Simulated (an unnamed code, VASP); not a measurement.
**LiH in VASP and in the unnamed code**

```
Li H
1.0
     1.40207    0.80949    9.51788
    -1.40207    0.80949    9.51788
     0.00000   -1.61898    9.51788
Li H
4 4
Direct
  0.00000 0.00000 0.00000
  0.50000 0.50000 0.50000
  0.91425 0.91425 0.91425
  0.08575 0.08575 0.08575
  0.79284 0.79284 0.79284
  0.20716 0.20716 0.20716
  0.62383 0.62383 0.62383
  0.37617 0.37617 0.37617
```

Alike in both runs: functional PBE; k mesh 12 × 12 × 12; occupations gaussian, width 0.1 eV; no spin polarisation.

The unnamed code relaxed the structure, and its values are those at the end. VASP's run is a single point on that final structure, the one shown.

|  | VASP | unnamed code |
| --- | --- | --- |
| version | VASP 6.6.1 | unnamed code |
| potentials or method | VASP PAW PBE potentials, release 64 (Li_sv, H) | scalar-relativistic, plane waves, PAW |
| plane-wave cutoff (eV) | 520 | 420 |
| valence electrons in the cell | 16 | 16 |

```csv
,VASP,unnamed code,unnamed code less VASP
gap on the k mesh at the Fermi level (eV),3.62,3.62,+0.003
least direct gap on the mesh (eV),3.70,3.71,+0.006
```

Noted on VASP's run: the cutoff is under 1.25 times that of the potentials, so the pressure is a little rough.

How long it took:

- unnamed code: 80 s of wall time on 1 thread of an Arm Neoverse V1, started by `dft run input.yaml --threads 1 --pin off --max-ram 2560MiB --backend cpu --events-out ev --progress --plain --runs-dir out`.

Each run was timed once on a shared host, so it is rough. The unnamed code's time covers its whole relaxation, of 9 steps. The unnamed code was a development build. These times show the scale of the cost.
